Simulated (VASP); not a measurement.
# GePt (Pnma) in VASP: single point with PBE+D3(BJ)

Aim: the single point of GePt with PBE+D3(BJ).

All numbers are computed with VASP 6.6.1; they aren't measurements. Logs are shortened: lines on timing, memory, paths and dates and some standing lists are left out, and cuts for length are marked.

### Step 1. The cell of the first run

The structure is orthorhombic, space group Pnma (No. 62). The conventional cell has a = 5.766 Å, b = 3.698 Å, c = 6.111 Å, α = 90.00°, β = 90.00°, γ = 90.00°. Ge (site symmetry m) has 6 Pt at 2.50 to 2.67 Å and 2 Ge at 3.01 Å within 3.3 Å. Within 3.3 Å of Pt (site symmetry m) lie 6 Ge at 2.50 to 2.67 Å and 4 Pt at 2.97 to 2.98 Å.

### Step 2. Single point, PBE+D3(BJ)

File INCAR:

```
PREC = Accurate
ENCUT = 520
EDIFF = 1E-7
ISMEAR = 0
SIGMA = 0.1
LREAL = False
LASPH = True
NELM = 60
ALGO = Normal
ISIF = 2
LWAVE = False
LCHARG = False
GGA = PE
IVDW = 12
NBANDS = 58
```

File KPOINTS:

```
regular mesh
0
Gamma
  6 10 6
```

File POSCAR:

```
GePt
1.0
    5.7656816799      0.0000000000      0.0000000000
    0.0000000000      3.6982641554      0.0000000000
    0.0000000000      0.0000000000      6.1111317602
Ge Pt
4 4
Direct
    0.1842623976      0.2500000000      0.5870965628
    0.3157376024      0.7500000000      0.0870965628
    0.6842623976      0.2500000000      0.9129034372
    0.8157376024      0.7500000000      0.4129034372
    1.0017009619      0.2500000000      0.1913076684
    0.4982990381      0.7500000000      0.6913076684
    0.5017009619      0.2500000000      0.3086923316
   -0.0017009619      0.7500000000      0.8086923316
```

Potentials or basis: VASP PAW PBE potentials, release 64 (Ge_d, Pt).

Run with:

```
> cat potpaw_PBE.64/Ge_d/POTCAR potpaw_PBE.64/Pt/POTCAR > POTCAR
> mpirun -np 1 vasp_std > vasp.out
```

OUTCAR:

```text
PREC = Accurate
   ENCUT = 520
   EDIFF = 1E-7
   ISMEAR = 0
   LREAL = False
   LASPH = True
   NELM = 60
   ISIF = 2
   GGA = PE
   IVDW = 12
 IVDW          = 12

 ion  position               nearest neighbor table
   1  0.184  0.250  0.587-   7 2.50   8 2.53   8 2.53   5 2.64   6 2.67   6 2.67
   2  0.316  0.750  0.087-   8 2.50   7 2.53   7 2.53   6 2.64   5 2.67   5 2.67
   3  0.684  0.250  0.913-   5 2.50   6 2.53   6 2.53   7 2.64   8 2.67   8 2.67
   4  0.816  0.750  0.413-   6 2.50   5 2.53   5 2.53   8 2.64   7 2.67   7 2.67
   5  0.002  0.250  0.191-   3 2.50   4 2.53   4 2.53   1 2.64   2 2.67   2 2.67   7 2.97   7 2.97
                             8 2.98   8 2.98
   6  0.498  0.750  0.691-   4 2.50   3 2.53   3 2.53   2 2.64   1 2.67   1 2.67   8 2.97   8 2.97
                             7 2.98   7 2.98
   7  0.502  0.250  0.309-   1 2.50   2 2.53   2 2.53   3 2.64   4 2.67   4 2.67   5 2.97   5 2.97
                             6 2.98   6 2.98
   8  0.998  0.750  0.809-   2 2.50   1 2.53   1 2.53   4 2.64   3 2.67   3 2.67   6 2.97   6 2.97
                             5 2.98   5 2.98

  LATTYP: Found a simple orthorhombic cell.
 ALAT       =     3.6982641554
 B/A-ratio  =     1.5590237575
 C/A-ratio  =     1.6524324665

  Lattice vectors:

 A1 = (   0.0000000000,  -3.6982641554,   0.0000000000)
 A2 = (   5.7656816799,   0.0000000000,   0.0000000000)
 A3 = (   0.0000000000,   0.0000000000,   6.1111317602)

Analysis of symmetry for initial positions (statically):
=====================================================================
 Subroutine PRICEL returns:
 Original cell was already a primitive cell.

 Routine SETGRP: Setting up the symmetry group for a
 simple orthorhombic supercell.

 Subroutine GETGRP returns: Found  8 space group operations
 (whereof  2 operations were pure point group operations)
 out of a pool of  8 trial point group operations.

The static configuration has the point symmetry S_2 .
 The point group associated with its full space group is D_2h.

Analysis of symmetry for dynamics (positions and initial velocities):
=====================================================================
 Subroutine PRICEL returns:
 Original cell was already a primitive cell.

 Routine SETGRP: Setting up the symmetry group for a
 simple orthorhombic supercell.

 Subroutine GETGRP returns: Found  8 space group operations
 (whereof  2 operations were pure point group operations)
 out of a pool of  8 trial point group operations.

The dynamic configuration has the point symmetry S_2 .
 The point group associated with its full space group is D_2h.

 Subroutine INISYM returns: Found  8 space group operations
 (whereof  2 operations are pure point group operations),
 and found     1 'primitive' translations

----------------------------------------------------------------------------------------

                                     Primitive cell

  volume of cell :     130.3077

  direct lattice vectors                    reciprocal lattice vectors
     5.765681680  0.000000000  0.000000000     0.173440029  0.000000000  0.000000000
     0.000000000  3.698264155  0.000000000     0.000000000  0.270397126  0.000000000
     0.000000000  0.000000000  6.111131760     0.000000000  0.000000000  0.163635811

  length of vectors
     5.765681680  3.698264155  6.111131760     0.173440029  0.270397126  0.163635811

  position of ions in fractional coordinates (direct lattice)
     0.184262398  0.250000000  0.587096563
     0.315737602  0.750000000  0.087096563
     0.684262398  0.250000000  0.912903437
     0.815737602  0.750000000  0.412903437
     0.001700962  0.250000000  0.191307668
     0.498299038  0.750000000  0.691307668
     0.501700962  0.250000000  0.308692332
     0.998299038  0.750000000  0.808692332

  ion indices of the primitive-cell ions
   primitive index   ion index
                 1           1
                 2           2
                 3           3
                 4           4
                 5           5
                 6           6
                 7           7
                 8           8

----------------------------------------------------------------------------------------

 KPOINTS: regular mesh

Automatic generation of k-mesh.
 Grid dimensions read from file:
 generate k-points for:    6   10    6

 Generating k-lattice:

  Cartesian coordinates                     Fractional coordinates (reciprocal lattice)
     0.028906672  0.000000000  0.000000000     0.166666667  0.000000000  0.000000000
     0.000000000  0.027039713  0.000000000     0.000000000  0.100000000  0.000000000
     0.000000000  0.000000000  0.027272635     0.000000000  0.000000000  0.166666667

  Length of vectors
     0.028906672  0.027039713  0.027272635

  Shift w.r.t. Gamma in fractional coordinates (k-lattice)
     0.000000000  0.000000000  0.000000000

 Subroutine IBZKPT returns following result:
 ===========================================

 Found     96 irreducible k-points:

 Following reciprocal coordinates:
            Coordinates               Weight
  0.000000  0.000000  0.000000      1.000000
  0.166667  0.000000  0.000000      2.000000
  0.333333  0.000000  0.000000      2.000000
  0.500000  0.000000  0.000000      1.000000
  0.000000  0.100000  0.000000      2.000000
  0.166667  0.100000  0.000000      4.000000
[... 16 lines left out ...]
  0.333333  0.500000  0.000000      2.000000
  0.500000  0.500000  0.000000      1.000000
 [... further k-points ...]
   k-points           NKPTS =     96   k-points in BZ     NKDIM =     96   number of bands    NBANDS=     58
   number of dos      NEDOS =    301   number of ions     NIONS =      8
   total plane-waves  NPLWV =  64512
   dimension x,y,z NGX =    48 NGY =   28 NGZ =   48
   dimension x,y,z NGXF=    96 NGYF=   56 NGZF=   96
   ions per type =               4   4
   NGX,Y,Z   is equivalent  to a cutoff of  13.84, 12.59, 13.06 a.u.
   NGXF,Y,Z  is equivalent  to a cutoff of  27.68, 25.17, 26.12 a.u.
 SYSTEM =  unknown system
   PREC   = accura    normal or accurate (medium, high low for compatibility)
   ISTART =      0    job   : 0-new  1-cont  2-samecut
   ICHARG =      2    charge: 1-file 2-atom 10-const
   ISPIN  =      1    spin polarized calculation?
   LNONCOLLINEAR =      F non collinear calculations
   LSORBIT =      F    spin-orbit coupling
   LASPH  =      T    aspherical Exc in radial PAW
   ENCUT  =  520.0 eV  38.22 Ry    6.18 a.u.  10.72  6.88 11.36*2*pi/ulx,y,z
   NELM   =     60;   NELMIN=  2; NELMDL= -5     # of ELM steps
   EDIFF  = 0.1E-06   stopping-criterion for ELM
   LREAL  =      F    real-space projection
   EDIFFG = 0.1E-05   stopping-criterion for IOM
   NSW    =      0    number of steps for IOM
   IBRION =     -1    ionic relax: 0-MD 1-quasi-New 2-CG
   NFREE  =      0    steps in history (QN), initial steepest desc. (CG)
   ISIF   =      2    stress and relaxation
   ISYM   =      2    0-nonsym 1-usesym 2-fastsym
   POTIM  = 0.5000    time-step for ionic-motion
   TEBEG  =    0.0;   TEEND  =   0.0 temperature during run
   PSTRESS=    0.0 pullay stress
   NELECT =      96.0000    total number of electrons
   NUPDOWN=      -1.0000    fix difference up-down
   EMIN   =  10.00;   EMAX   =-10.00  energy-range for DOS
   EFERMI =   0.00;   METHOD = LEGACY
   ISMEAR =     0;   SIGMA  =   0.10  broadening in eV -4-tet -1-fermi 0-gaus
   EFERMI_NEDOS =   21; number of points for ismear=-14 and -15
   IALGO  =     38    algorithm
   IMIX   =      4    mixing-type and parameters
     AMIX     =   0.40;   BMIX     =  1.00
     AMIX_MAG =   1.60;   BMIX_MAG =  1.00
  volume/ion in A,a.u.               =      16.29       109.92
  Fermi-wavevector in a.u.,A,eV,Ry     =   1.478570  2.794092 29.744630  2.186169
  Thomas-Fermi vector in A             =   2.592835
   LORBIT       =      0    0 simple, 1 ext, 2 COOP (PROOUT), +10 PAW based schemes
   GGA     = PE    functional components
   LHFCALC =     F    Hartree Fock is set to
   AEXX    =    0.0000 exact exchange contribution
   IVDW    =    12    specifies the selected vdW correction
   LEPSILON=     F    determine dielectric tensor
   LRPA    =     F    only Hartree local field effects (RPA)
 non-spin polarized calculation
 Gauss-broadening in eV      SIGMA  =   0.10
  energy-cutoff  :      520.00
  volume of cell :      130.31
 maximum number of plane-waves:      3546
 NGX is ok and might be reduce to    48

 number of electron      96.0000020 magnetization

 Free energy of the ion-electron system (eV)
  ---------------------------------------------------
  ext. energy  EPLUGINS =         0.00000000
  ---------------------------------------------------
  free energy    TOTEN  =       -46.10322629 eV

  energy without entropy =      -46.09215587  energy(sigma->0) =      -46.09769108

 E-fermi :   9.6723     XC(G=0): -12.4153

 val. band max:        9.6619484699   @ k =   0.5000   0.2000   0.3333
 cond. band min:       9.6913846441   @ k =   0.1667   0.5000   0.1667
 fundamental gap:      0.0294361742
 Fermi energy:         9.6722639081

 k-point     1 :       0.0000    0.0000    0.0000
  band No.  band energies     occupation
      1     -15.5411      2.00000
      2     -15.5339      2.00000
      3     -15.5308      2.00000
      4     -15.5285      2.00000
      5     -15.5149      2.00000
      6     -15.5024      2.00000
[... 50 lines left out ...]
     57      14.8244      0.00000
     58      15.3621      0.00000

 k-point     2 :       0.1667    0.0000    0.0000
  band No.  band energies     occupation
      1     -15.5405      2.00000
      2     -15.5342      2.00000
      3     -15.5302      2.00000
      4     -15.5282      2.00000
      5     -15.5145      2.00000
      6     -15.5035      2.00000
[... 50 lines left out ...]
     57      15.1104      0.00000
     58      15.3671      0.00000
[... 1279 lines left out ...]
     57      15.6894      0.00000
     58      15.7019      0.00000

 k-point    24 :       0.5000    0.5000    0.0000
  band No.  band energies     occupation
      1     -15.5264      2.00000
      2     -15.5264      2.00000
      3     -15.5264      2.00000
      4     -15.5264      2.00000
      5     -15.5068      2.00000
      6     -15.5068      2.00000
[... 50 lines left out ...]
     57      15.9764      0.00000
     58      15.9764      0.00000

 [... further k-points ...]

------------------------ aborting loop because EDIFF is reached ----------------------------------------

 Edisp (eV)   -4.44417

 E8    (eV) :    -2.0154

  FORCE on cell =-STRESS in cart. coord.  units (eV):
  Direction    XX          YY          ZZ          XY          YZ          ZX
  --------------------------------------------------------------------------------------
  -------------------------------------------------------------------------------------
  Total       0.01824     0.01053     0.01130     0.00000     0.00000     0.00000
  in kB       0.22424     0.12953     0.13899     0.00000     0.00000     0.00000
  external pressure =        0.16 kB  Pullay stress =        0.00 kB

 VOLUME and BASIS-vectors are now :
 -----------------------------------------------------------------------------
  energy-cutoff  :      520.00
  volume of cell :      130.31
      direct lattice vectors                 reciprocal lattice vectors
     5.765681680  0.000000000  0.000000000     0.173440029  0.000000000  0.000000000
     0.000000000  3.698264155  0.000000000     0.000000000  0.270397126  0.000000000
     0.000000000  0.000000000  6.111131760     0.000000000  0.000000000  0.163635811

 POSITION                                       TOTAL-FORCE (eV/Angst)
 -----------------------------------------------------------------------------------
      1.06240      0.92457      3.58782        -0.000726     -0.000000      0.002992
      1.82044      2.77370      0.53226         0.000726     -0.000000      0.002992
      3.94524      0.92457      5.57887        -0.000726     -0.000000     -0.002992
      4.70328      2.77370      2.52331         0.000726      0.000000     -0.002992
      0.00981      0.92457      1.16911         0.003696      0.000000     -0.000549
      2.87303      2.77370      4.22467        -0.003696      0.000000     -0.000549
      2.89265      0.92457      1.88646         0.003696     -0.000000      0.000549
      5.75587      2.77370      4.94203        -0.003696     -0.000000      0.000549
 -----------------------------------------------------------------------------------
    total drift:                                0.000000     -0.000000      0.000000

  FREE ENERGIE OF THE ION-ELECTRON SYSTEM (eV)
  ---------------------------------------------------
  free  energy   TOTEN  =       -50.5473971426 eV

  energy  without entropy=      -50.5363267300  energy(sigma->0) =      -50.54186194
```

Run time: 14 min. Hardware: 1 thread of Intel Xeon 8259CL, shared host; peak memory 0.64 GiB.

Results:

- Free energy: -50.5474 eV
- Pressure: 0.0 GPa
- Largest force: 0.004 eV/Å
- Band gap on the k mesh: zero (bands 48 and 49 overlap by 1.37 eV)
- Dispersion energy per atom: -0.556 eV

Forces on the atoms (eV/Å):
```
Ge  -0.001  0.000  0.003
Ge   0.001  0.000  0.003
Ge  -0.001  0.000 -0.003
Ge   0.001  0.000 -0.003
Pt   0.004  0.000 -0.001
Pt  -0.004  0.000 -0.001
Pt   0.004  0.000  0.001
Pt  -0.004  0.000  0.001
```

Caveat: spin-orbit coupling is left out, which moves the levels of the heavy elements.

The gap in the log of VASP goes by the Fermi energy; the results here count the filled bands.